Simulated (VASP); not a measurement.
# InP (F-43m) in VASP: a series of runs, part 2 of 2

VASP 6.6.1. Earlier steps stand in the parts before.

### Step 3. Relaxation of cell and atoms, LDA

This run uses another cell than the first one, of 24.73 Å³/atom.

Input file INCAR:

```
SYSTEM = InP
PREC = Accurate ; ENCUT = 500
EDIFF = 1E-7 ; ISMEAR = 0
SIGMA = 0.01 ; LREAL = .FALSE.
LASPH = .TRUE. ; NELM = 120
ALGO = Normal ; ISIF = 3
LWAVE = .FALSE. ; LCHARG = .FALSE.
GGA = CA ; IBRION = 2
NSW = 80 ; EDIFFG = -0.001
GGA_COMPAT = .FALSE. ; NELMIN = 4
```

Input file KPOINTS:

```
Automatic mesh
0
G
  10 10 10
  0 0 0
```

Input file POSCAR:

```
InP
1.0
    0.0000000000      2.9135471588      2.9135471588
    2.9135471588      0.0000000000      2.9135471588
    2.9135471588      2.9135471588      0.0000000000
In P
1 1
Direct
    0.0000000000      0.0000000000      0.0000000000
    0.7500000000      0.7500000000      0.7500000000
```

Potentials or basis: VASP PAW LDA potentials, release 64 (In_d, P).

Started as:

```console
> cat potpaw_LDA.64/In_d/POTCAR potpaw_LDA.64/P/POTCAR > POTCAR
> mpirun -np 1 vasp_std > vasp.out
```

OUTCAR:

```text
SYSTEM = InP
   PREC = Accurate
   ENCUT = 500
   EDIFF = 1E-7
   ISMEAR = 0
   LREAL = .FALSE.
   LASPH = .TRUE.
   NELM = 120
   ISIF = 3
   GGA = CA
   IBRION = 2
   NSW = 80
   EDIFFG = -0.001
   NELMIN = 4

 ion  position               nearest neighbor table
   1  0.000  0.000  0.000-   2 2.52   2 2.52   2 2.52   2 2.52
   2  0.750  0.750  0.750-   1 2.52   1 2.52   1 2.52   1 2.52

  LATTYP: Found a face centered cubic cell.
 ALAT       =     5.8270943176

  Lattice vectors:

 A1 = (   0.0000000000,   2.9135471588,   2.9135471588)
 A2 = (   2.9135471588,   0.0000000000,   2.9135471588)
 A3 = (   2.9135471588,   2.9135471588,   0.0000000000)

Analysis of symmetry for initial positions (statically):
=====================================================================
 Subroutine PRICEL returns:
 Original cell was already a primitive cell.

 Routine SETGRP: Setting up the symmetry group for a
 face centered cubic supercell.

 Subroutine GETGRP returns: Found 24 space group operations
 (whereof 24 operations were pure point group operations)
 out of a pool of 48 trial point group operations.

The static configuration has the point symmetry T_d .

Analysis of symmetry for dynamics (positions and initial velocities):
=====================================================================
 Subroutine PRICEL returns:
 Original cell was already a primitive cell.

 Routine SETGRP: Setting up the symmetry group for a
 face centered cubic supercell.

 Subroutine GETGRP returns: Found 24 space group operations
 (whereof 24 operations were pure point group operations)
 out of a pool of 48 trial point group operations.

The dynamic configuration has the point symmetry T_d .

 Subroutine INISYM returns: Found 24 space group operations
 (whereof 24 operations are pure point group operations),
 and found     1 'primitive' translations

----------------------------------------------------------------------------------------

                                     Primitive cell
[... 135 lines left out ...]
  ---------------------------------------------------
  ext. energy  EPLUGINS =         0.00000000
  ---------------------------------------------------
  free energy    TOTEN  =        -9.67415718 eV

  energy without entropy =       -9.67415718  energy(sigma->0) =       -9.67415718

------------------------ aborting loop because EDIFF is reached ----------------------------------------

  FORCE on cell =-STRESS in cart. coord.  units (eV):
  Direction    XX          YY          ZZ          XY          YZ          ZX
  --------------------------------------------------------------------------------------
  -------------------------------------------------------------------------------------
  Total        0.0029479      0.0029479      0.0029479      0.0000000      0.0000000     -0.0000000
  in kB        0.0954828      0.0954828      0.0954828      0.0000000      0.0000000     -0.0000000
  external PRESSURE =       0.0954828 kB  Pullay stress =       0.0000000 kB
[... 167 lines left out ...]
--------------------------------------- Ionic step        6  -------------------------------------------

 number of electron      18.0000011 magnetization

 Free energy of the ion-electron system (eV)
  ---------------------------------------------------
  ext. energy  EPLUGINS =         0.00000000
  ---------------------------------------------------
  free energy    TOTEN  =        -9.67415844 eV

  energy without entropy =       -9.67415844  energy(sigma->0) =       -9.67415844

 E-fermi :   5.3146     XC(G=0):  -9.6844

 val. band max:        5.1978151912   @ k =   0.0000   0.0000   0.0000
 cond. band min:       5.8010282318   @ k =   0.0000   0.0000   0.0000
 fundamental gap:      0.6032130406
 Fermi energy:         5.3145782759

 k-point     1 :       0.0000    0.0000    0.0000
  band No.  band energies     occupation
      1      -9.0250      2.00000
      2      -9.0250      2.00000
      3      -9.0250      2.00000
      4      -8.8612      2.00000
      5      -8.8612      2.00000
      6      -6.4659      2.00000
      7       5.1978      2.00000
      8       5.1978      2.00000
      9       5.1978      2.00000
     10       5.8010      0.00000
     11       9.1609      0.00000
     12       9.1609      0.00000
     13       9.1609      0.00000
[... 354 lines left out ...]
  band No.  band energies     occupation
      1      -9.1831      2.00000
      2      -8.9429      2.00000
      3      -8.9392      2.00000
      4      -8.9003      2.00000
      5      -8.8325      2.00000
      6      -4.7252      2.00000
      7       0.3354      2.00000
      8       2.9098      2.00000
      9       3.1925      2.00000
     10       7.2804      0.00000
     11       8.1229      0.00000
     12      11.9667      0.00000
     13      12.6456      0.00000

 [... further k-points ...]

------------------------ aborting loop because EDIFF is reached ----------------------------------------

  FORCE on cell =-STRESS in cart. coord.  units (eV):
  Direction    XX          YY          ZZ          XY          YZ          ZX
  --------------------------------------------------------------------------------------
  -------------------------------------------------------------------------------------
  Total       -0.0010406     -0.0010406     -0.0010406      0.0000000      0.0000000      0.0000000
  in kB       -0.0336930     -0.0336930     -0.0336930      0.0000000      0.0000000      0.0000000
  external PRESSURE =      -0.0336930 kB  Pullay stress =       0.0000000 kB
[... 17 lines left out ...]
  FREE ENERGIE OF THE ION-ELECTRON SYSTEM (eV)
  ---------------------------------------------------
  free  energy   TOTEN  =        -9.6741584439 eV

  energy  without entropy=       -9.6741584439  energy(sigma->0) =       -9.67415844

 reached required accuracy - stopping structural energy minimisation
```

Run time: 1.7 min. Hardware: 1 thread of Intel Xeon 8481C, shared host; peak memory 0.17 GiB.

Results:

```
Free energy                           : -9.6742 eV
Relaxed volume                        : 24.74 Å³/atom
Relaxed cell                          : a = 4.121 Å, b = 4.121 Å, c = 4.121 Å, α = 60.00°, β = 60.00°, γ = 60.00°
Space group after relaxing (to 0.1 Å) : F-43m (No. 216)
Energy gained by relaxing             : 0.0 meV/atom
Ionic steps                           : 6
Pressure after relaxing               : 0.0 GPa
Band gap on the k mesh                : 0.60 eV
```

Final structure:
```
In P
1.0
     0.00000    2.91393    2.91393
     2.91393    0.00000    2.91393
     2.91393    2.91393    0.00000
In P
1 1
Direct
  0.00000 0.00000 0.00000
  0.75000 0.75000 0.75000
```

Levels at points of the mesh, in eV from the valence-band top:
| k point | band 5 | band 6 | band 7 | band 8 | band 9 | band 10 | band 11 | band 12 | band 13 |
| --- | --- | --- | --- | --- | --- | --- | --- | --- | --- |
| (0.00, 0.00, 0.00) | -14.06 | -11.66 | 0.00 | 0.00 | 0.00 | 0.60 | 3.96 | 3.96 | 3.96 |
| (0.50, 0.00, 0.00) | -14.04 | -9.85 | -5.92 | -1.02 | -1.02 | 1.37 | 4.71 | 4.71 | 6.93 |
| (0.50, 0.50, 0.00) | -14.02 | -9.16 | -5.93 | -2.42 | -2.42 | 1.57 | 2.12 | 9.10 | 9.55 |

Caveat: semilocal functionals underestimate gaps, and a narrow one can read as zero; spin-orbit coupling is left out, which moves the levels of the heavy elements.

### Step 4. Single point, LDA

This run uses another cell than the first one, of 24.73 Å³/atom.

Input file INCAR:

```
ALGO     = Normal         # electronic algorithm
EDIFF    = 1E-6           # SCF threshold, eV
ENCUT    = 500            # plane-wave cutoff, eV
GGA      = CA             # functional
GGA_COMPAT= F            
ISIF     = 2              # what is computed and relaxed
ISMEAR   = 0              # smearing method
LASPH    = T              # aspherical terms in the spheres
LCHARG   = F              # write CHGCAR
LREAL    = F              # projectors in reciprocal space
LWAVE    = F              # write WAVECAR
NBANDS   = 16             # bands
NELM     = 120            # most SCF steps
PREC     = Accurate       # precision mode
SIGMA    = 0.01           # smearing width, eV
```

Input file KPOINTS:

```
k-points
0
Gamma
  10 10 10
```

Input file POSCAR:

```
InP
1.0
    0.0000000000      2.9135471712      2.9135471712
    2.9135471712      0.0000000000      2.9135471712
    2.9135471712      2.9135471712      0.0000000000
In P
1 1
Direct
    0.0000000000      0.0000000000      0.0000000000
    0.7500000000      0.7500000000      0.7500000000
```

Started as:

```console
> cat potpaw_LDA.64/In_d/POTCAR potpaw_LDA.64/P/POTCAR > POTCAR
> mpirun -np 1 vasp_std > vasp.out
```

It took 28 s on 1 thread of Intel Xeon 8481C, shared host; peak memory 0.17 GiB.

Results (log left out):

```
Free energy            : -9.6742 eV
Pressure               : 0.0 GPa
Band gap on the k mesh : 0.61 eV
```

Levels at points of the mesh, in eV from the valence-band top:
| k point | band 6 | band 7 | band 8 | band 9 | band 10 | band 11 | band 12 | band 13 |
| --- | --- | --- | --- | --- | --- | --- | --- | --- |
| (0.00, 0.00, 0.00) | -11.67 | 0.00 | 0.00 | 0.00 | 0.61 | 3.96 | 3.96 | 3.96 |
| (0.50, 0.00, 0.00) | -9.85 | -5.92 | -1.02 | -1.02 | 1.37 | 4.71 | 4.71 | 6.93 |
| (0.50, 0.50, 0.00) | -9.16 | -5.94 | -2.42 | -2.42 | 1.57 | 2.12 | 9.10 | 9.55 |

Caveat: semilocal functionals underestimate gaps, and a narrow one can read as zero; spin-orbit coupling is left out, which moves the levels of the heavy elements.

### Step 5. Relaxation of cell and atoms, LDA, target pressure 25 GPa, at which the enthalpy is minimised

This run uses another cell than the first one, of 24.73 Å³/atom.

Input file INCAR:

```
  PREC = Accurate
  ENCUT = 500
  EDIFF = 1E-7
  ISMEAR = 0
  SIGMA = 0.01
  LREAL = False
  LASPH = True
  NELM = 120
  ALGO = Normal
  ISIF = 3
  LWAVE = False
  LCHARG = False
  GGA = CA
  IBRION = 2
  NSW = 80
  EDIFFG = -0.001
  PSTRESS = 250.0
  GGA_COMPAT = False
  NELMIN = 4
```

Input file KPOINTS:

```
Automatic mesh
0
Gamma
  10 10 10
```

Input file POSCAR:

```
InP
1.0
    0.0000000000      2.9135471693      2.9135471693
    2.9135471693      0.0000000000      2.9135471693
    2.9135471693      2.9135471693      0.0000000000
In P
1 1
Direct
    0.0000000000      0.0000000000      0.0000000000
    0.7500000000      0.7500000000      0.7500000000
```

Started as:

```console
> cat potpaw_LDA.64/In_d/POTCAR potpaw_LDA.64/P/POTCAR > POTCAR
> mpirun -np 1 vasp_std > vasp.out
```

It took 1.7 min on 1 thread of Intel Xeon 8481C, shared host; peak memory 0.18 GiB.

It converged, with:

* Free energy: -9.0594 eV
* Relaxed volume: 19.94 Å³/atom
* Relaxed cell: a = 3.835 Å, b = 3.835 Å, c = 3.835 Å, α = 60.00°, β = 60.00°, γ = 60.00°
* Space group after relaxing (to 0.1 Å): F-43m (No. 216)
* Energy change on relaxing (the run minimises the enthalpy): +307.4 meV/atom
* Ionic steps: 5
* Pressure after relaxing: 25.0 GPa
* Band gap on the k mesh: 1.13 eV (least direct gap 1.71 eV)

The path:
| step | energy change (eV) | largest force (eV/Å) | pressure (GPa) | volume (Å³) |
| --- | --- | --- | --- | --- |
| 1 | 0.0000 | 0.0000 | 0.01 | 49.46 |
| 2 | 7.0225 | 0.0000 | 169.97 | 26.67 |
| 3 | 0.4543 | 0.0000 | 20.42 | 41.02 |
| 4 | 0.5578 | 0.0000 | 23.42 | 40.26 |
| 5 | 0.6148 | 0.0000 | 25.00 | 39.89 |

Final structure:
```cif
data_structure
_symmetry_space_group_name_H-M 'P 1'
_symmetry_Int_Tables_number 1
_cell_length_a 3.8352
_cell_length_b 3.8352
_cell_length_c 3.8352
_cell_angle_alpha 60.000
_cell_angle_beta 60.000
_cell_angle_gamma 60.000
_cell_volume 39.89
loop_
_atom_site_label
_atom_site_type_symbol
_atom_site_fract_x
_atom_site_fract_y
_atom_site_fract_z
_atom_site_occupancy
In1 In 0.00000 0.00000 0.00000 1
P1 P 0.75000 0.75000 0.75000 1
```

Levels at points of the mesh, in eV from the valence-band top:
```
           k point  band 7  band 8  band 9  band 10  band 11  band 12
(0.00, 0.00, 0.00)    0.00    0.00    0.00     1.71     3.83     3.83
(0.50, 0.00, 0.00)   -7.32   -1.41   -1.41     1.85     4.61     4.61
(0.50, 0.50, 0.00)   -7.05   -3.29   -3.29     1.13     1.93    10.59
```

Caveat: the cell is relaxed towards a set pressure, so the run minimises the enthalpy, not the energy; the volume moved by over 15 % at a fixed basis, so the end points are rough; spin-orbit coupling is left out, which moves the levels of the heavy elements. Zero-point motion and thermal expansion aren't in these numbers.

### Step 6. Relaxation of cell and atoms, LDA

This run uses another cell than the first one, of 24.73 Å³/atom.

Input file INCAR:

```
SYSTEM = InP
PREC = Accurate ; ENCUT = 500
EDIFF = 1E-7 ; ISMEAR = 0
SIGMA = 0.01 ; LREAL = .FALSE.
LASPH = .TRUE. ; NELM = 120
ALGO = Normal ; ISIF = 3
LWAVE = .FALSE. ; LCHARG = .FALSE.
GGA = CA ; IBRION = 2
NSW = 80 ; EDIFFG = -0.001
GGA_COMPAT = .FALSE. ; NELMIN = 4
```

Input file KPOINTS:

```
Automatic mesh
0
G
  10 10 10
  0 0 0
```

Input file POSCAR:

```
InP
1.0
    0.0000000000      2.9135471974      2.9135471974
    2.9135471974      0.0000000000      2.9135471974
    2.9135471974      2.9135471974      0.0000000000
In P
1 1
Direct
    0.0000000000      0.0000000000      0.0000000000
    0.2500000000      0.2500000000      0.2500000000
```

Potentials or basis: VASP PAW LDA potentials, release 64 (In_d, P).

Started as:

```console
> cat potpaw_LDA.64/In_d/POTCAR potpaw_LDA.64/P/POTCAR > POTCAR
> mpirun -np 1 vasp_std > vasp.out
```

It took 45 s on 1 thread of Intel Xeon 8481C, shared host; peak memory 0.16 GiB.

The run converged. Its results:

```
Free energy                           : -9.6742 eV
Relaxed volume                        : 24.74 Å³/atom
Relaxed cell                          : a = 4.121 Å, b = 4.121 Å, c = 4.121 Å, α = 60.00°, β = 60.00°, γ = 60.00°
Space group after relaxing (to 0.1 Å) : F-43m (No. 216)
Energy gained by relaxing             : 0.0 meV/atom
Ionic steps                           : 6
Pressure after relaxing               : 0.0 GPa
Band gap on the k mesh                : 0.60 eV
```

Final structure:
```xyz
2
Lattice="0.0000 2.9139 2.9139 2.9139 0.0000 2.9139 2.9139 2.9139 0.0000" Properties=species:S:1:pos:R:3 pbc="T T T"
In    0.0000    0.0000    0.0000
P     1.4570    1.4570    1.4570
```

Levels at points of the mesh, in eV from the valence-band top:
```
           k point  band 7  band 8  band 9  band 10  band 11  band 12
(0.00, 0.00, 0.00)    0.00    0.00    0.00     0.60     3.96     3.96
(0.50, 0.00, 0.00)   -5.92   -1.02   -1.02     1.37     4.71     4.71
(0.50, 0.50, 0.00)   -5.93   -2.42   -2.42     1.57     2.12     9.10
```

Caveat: semilocal functionals underestimate gaps, and a narrow one can read as zero; spin-orbit coupling is left out, which moves the levels of the heavy elements.

### Step 7. Summary

| task | cell | gap on the mesh (eV) | pressure (GPa) |
| --- | --- | --- | --- |
| single point | a = 3.874 Å, angles 60.0°, 2 atoms | 1.20 | 20.0 |
| relaxation of cell and atoms | relaxed from a = 4.120 Å, angles 60.0°, 2 atoms | 0.60 | 0.0 |
| single point | a = 4.120 Å, angles 60.0°, 2 atoms | 0.61 | 0.0 |
| relaxation of cell and atoms | relaxed to 25 GPa from a = 4.120 Å, angles 60.0°, 2 atoms | 1.13 | 25.0 |

Alike in all rows: level LDA; potentials or basis VASP PAW LDA potentials, release 64 (In_d, P); no spin polarisation; k mesh 10 × 10 × 10; cutoff (eV) 500; smearing gaussian 0.01 eV.

Caveats: spin-orbit coupling is left out, which moves the levels of the heavy elements; semilocal functionals underestimate gaps, and a narrow one can read as zero (at least some runs); the cell stands under pressure (at least some runs); the cell is relaxed towards a set pressure, so the run minimises the enthalpy, not the energy (at least some runs); the volume moved by over 15 % at a fixed basis, so the end points are rough (at least some runs).

Total energies depend on the potentials used, so only differences within one code and one set of settings carry meaning.
